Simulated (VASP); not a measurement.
**Fe3Ge: single point with r2SCAN**

Fe3Ge:

```
Fe Ge
1.0
     4.06669    0.00000    0.00000
     2.03335    3.52186    0.00000
     2.03335    1.17395    3.32044
Fe Ge
3 1
Direct
  0.50000 0.50000 0.50000
  0.25000 0.25000 0.25000
  0.75000 0.75000 0.75000
  0.00000 0.00000 0.00000
```

```json
{
 "Program": "VASP 6.6.1",
 "Task": "single point",
 "Functional": "r2SCAN",
 "Potentials or basis": "VASP PAW PBE potentials, release 64 (Fe, Ge_d)",
 "Cutoff": "660 eV",
 "k mesh": "6 × 6 × 6",
 "Occupations": "fermi-dirac, width 0.1 eV",
 "Spin": "collinear spin, ferromagnetic start",
 "Starting moments": "[4.5, 4.5, 4.5, 0.0] μB",
 "Dipole correction": "no",
 "Further INCAR settings": "ALGO = Normal; EDIFF = 1e-06; NBANDS = 31"
}
```

The pressure is 0.6 GPa. The net moment is 7.24 μB per cell and the site moments are Fe +2.67, +2.40 (each value once); Ge -0.09 μB. The valence electrons inside the program's atomic spheres are Fe 7.23, 7.30 (each value once); Ge 12.51.

Levels at points of the mesh, in eV from the Fermi level:
Spin up:
| k point | band 18 | band 19 | band 20 | band 21 | band 22 | band 23 | band 24 | band 25 | band 26 | band 27 |
| --- | --- | --- | --- | --- | --- | --- | --- | --- | --- | --- |
| (0.00, 0.00, 0.00) | -1.82 | -1.82 | -1.75 | -1.75 | 2.27 | 3.43 | 3.43 | 3.43 | 5.56 | 5.56 |
| (0.50, 0.00, 0.00) | -2.21 | -2.21 | -1.78 | -1.78 | -1.34 | 2.76 | 2.76 | 3.00 | 4.36 | 4.36 |
| (0.50, 0.50, 0.00) | -2.22 | -2.08 | -1.99 | -1.79 | -1.38 | -1.38 | -1.18 | 2.73 | 4.41 | 11.80 |
Spin down:
| k point | band 11 | band 12 | band 13 | band 14 | band 15 | band 16 | band 17 | band 18 | band 19 | band 20 |
| --- | --- | --- | --- | --- | --- | --- | --- | --- | --- | --- |
| (0.00, 0.00, 0.00) | -2.40 | -1.49 | -1.49 | -1.49 | 1.11 | 1.11 | 1.11 | 2.10 | 2.10 | 2.41 |
| (0.50, 0.00, 0.00) | -1.62 | -1.62 | -1.28 | -1.28 | -0.44 | 0.05 | 0.05 | 1.54 | 1.54 | 1.63 |
| (0.50, 0.50, 0.00) | -3.34 | -1.36 | -1.36 | -0.94 | -0.16 | -0.16 | 0.98 | 0.98 | 1.43 | 1.72 |

Run time: 8.9 min on 1 thread of Intel Xeon 8259CL, on a shared host, peak memory 0.29 GiB.

Caveat: the PAW data sets were made with another functional, which shifts forces and pressure a little.
